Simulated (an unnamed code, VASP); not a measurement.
K2Os: VASP beside the unnamed code

INCAR

```
SYSTEM = K2Os
PREC     = Accurate       ! precision mode
ENCUT    = 600            ! plane-wave cutoff, eV
EDIFF    = 1E-7           ! SCF threshold, eV
ISMEAR   = 0              ! smearing method
SIGMA    = 0.1            ! smearing width, eV
LREAL    = .False.        ! projectors in reciprocal space
LASPH    = .True.         ! aspherical terms in the spheres
NELM     = 120            ! most SCF steps
ALGO     = Normal         ! electronic algorithm
ISIF     = 3              ! what is computed and relaxed
LWAVE    = .False.        ! write WAVECAR
LCHARG   = .False.        ! write CHGCAR
GGA      = PE             ! functional
IBRION   = 2              ! ionic algorithm
NSW      = 90             ! ionic steps
EDIFFG   = -0.04          ! ionic threshold
GGA_COMPAT= .False.      
NELMIN   = 4
```

File KPOINTS:

```
Automatic mesh
0
Gamma
  4 4 4
  0 0 0
```

Contents of POSCAR:

```
K2Os
1.0
    0.0000000000      3.2928859400      3.2928859400
    3.2928859400      0.0000000000      3.2928859400
    3.2928859400      3.2928859400      0.0000000000
K Os
2 1
Direct
    0.2500000000      0.2500000000      0.2500000000
    0.7500000000      0.7500000000      0.7500000000
    0.0000000000      0.0000000000      0.0000000000
```

Input for the unnamed code:

```yaml
crystal:
  lattice:
    - [0.0, 3.29288594, 3.29288594]
    - [3.29288594, 0.0, 3.29288594]
    - [3.29288594, 3.29288594, 0.0]
  atoms:
    - { symbol: K, position: [0.25, 0.25, 0.25] }
    - { symbol: K, position: [0.75, 0.75, 0.75] }
    - { symbol: Os, position: [0.0, 0.0, 0.0] }
basis:
  ecutwfc: 420
kpoints:
  mp_grid: { grid: [4, 4, 4] }
hamiltonian:
  xc: pbe
scf:
  occupations: { method: gaussian, width: 0.1 }
  lower_state_search: "off"
output:
  forces: true
  stress: true
  eigenvalues: true
relax:
  adjacent_minimum: "off"
  f_tol: 0.04
  max_steps: 70
  cell: { stress_tol: 0.4 }
```

Alike in both runs: task relaxation of cell and atoms; functional PBE; k mesh 4 × 4 × 4; occupations gaussian, width 0.1 eV; no spin polarisation.

```csv
,VASP,unnamed code
version,VASP 6.6.1,unnamed code
potentials or method,"VASP PAW PBE potentials, release 64 (K_sv, Os)","scalar-relativistic, plane waves, PAW"
plane-wave cutoff (eV),600,420
valence electrons in the cell,26,34
```

```csv
,VASP,unnamed code,unnamed code less VASP
"gap on the k mesh at the Fermi level, each at its own relaxed structure (eV)",none,none,-
relaxed volume (Å³/atom),41.64,41.19,-0.444
relaxed length of the cell vector where the two differ most in proportion (Å),5.611,5.591,-0.0200
```

A gap of «none» marks a metal or a gap that the smearing closes. VASP's potentials hold 26 valence electrons a cell and the unnamed code's 34, so a difference there can come from the potentials and not from the codes.

The k mesh is coarse, so the values compare programs but aren't converged. Spin-orbit coupling is off throughout. Noted on VASP's run: the volume moved by over 15 %.

Run times:

- unnamed code: 11 s of wall time on 1 thread of an Intel Xeon Platinum 8488C (Sapphire Rapids), started by `dft run input.yaml --threads 1 --pin off --max-ram 2048MiB --backend cpu --events-out ev --progress --plain --runs-dir out`.

Each run was timed once on a shared host, so it is rough. The unnamed code's time covers its whole relaxation, of 9 steps. The unnamed code was a development build.
